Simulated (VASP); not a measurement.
CdSe: relaxation of the atoms with PBEsol

CdSe:

```
CELL_PARAMETERS angstrom
4.31578 0.00000 0.00000
-2.15789 3.73758 0.00000
0.00000 0.00000 6.95118
ATOMIC_POSITIONS crystal
Cd 0.33333 0.66667 0.99869
Cd 0.66667 0.33333 0.49869
Se 0.33333 0.66667 0.37731
Se 0.66667 0.33333 0.87731
```

This cell differs from its parent crystal: strained cell.

```yaml
Program: VASP 6.6.1
Task: relaxation of the atoms
Functional: PBEsol
Potentials_or_basis: VASP PAW PBE potentials, release 64 (Cd, Se)
Cutoff: 450 eV
k_mesh: 9 × 9 × 4
Occupations: gaussian, width 0.02 eV
Spin: no spin polarisation
Dipole_correction: no
Further_INCAR_settings: ALGO = Normal; EDIFF = 1e-07; IBRION = 2; EDIFFG = -0.002; NSW = 60
```

```yaml
Pressure_after_relaxing: 0.4 GPa
Band_gap_on_the_k_mesh: 0.57 eV
```

Stress tensor (GPa, compression positive):
```
0.22 0.00 0.00
0.00 0.22 0.00
0.00 0.00 0.81
```

Final structure:
```
Cd Se
1.0
     4.31578    0.00000    0.00000
    -2.15789    3.73758    0.00000
     0.00000    0.00000    6.95118
Cd Se
2 2
Direct
  0.33333 0.66667 0.99869
  0.66667 0.33333 0.49869
  0.33333 0.66667 0.37731
  0.66667 0.33333 0.87731
```

Levels at points of the mesh, in eV from the valence-band top:
| k point | band 14 | band 15 | band 16 | band 17 | band 18 | band 19 | band 20 | band 21 | band 22 |
| --- | --- | --- | --- | --- | --- | --- | --- | --- | --- |
| (0.00, 0.00, 0.00) | -0.80 | -0.80 | 0.00 | 0.00 | 0.00 | 0.57 | 2.02 | 5.74 | 5.74 |
| (0.00, 0.00, 0.50) | -2.66 | -0.42 | -0.42 | -0.42 | -0.42 | 2.27 | 2.27 | 5.80 | 5.80 |

Wall time 110 s on 1 thread of Intel Xeon 8259CL, with other jobs on the host, peak memory 0.23 GiB.

Caveat: the cell differs from its parent crystal (strained cell); semilocal functionals underestimate gaps, and a narrow one can read as zero; the PAW data sets were made with another functional, which shifts forces and pressure a little.
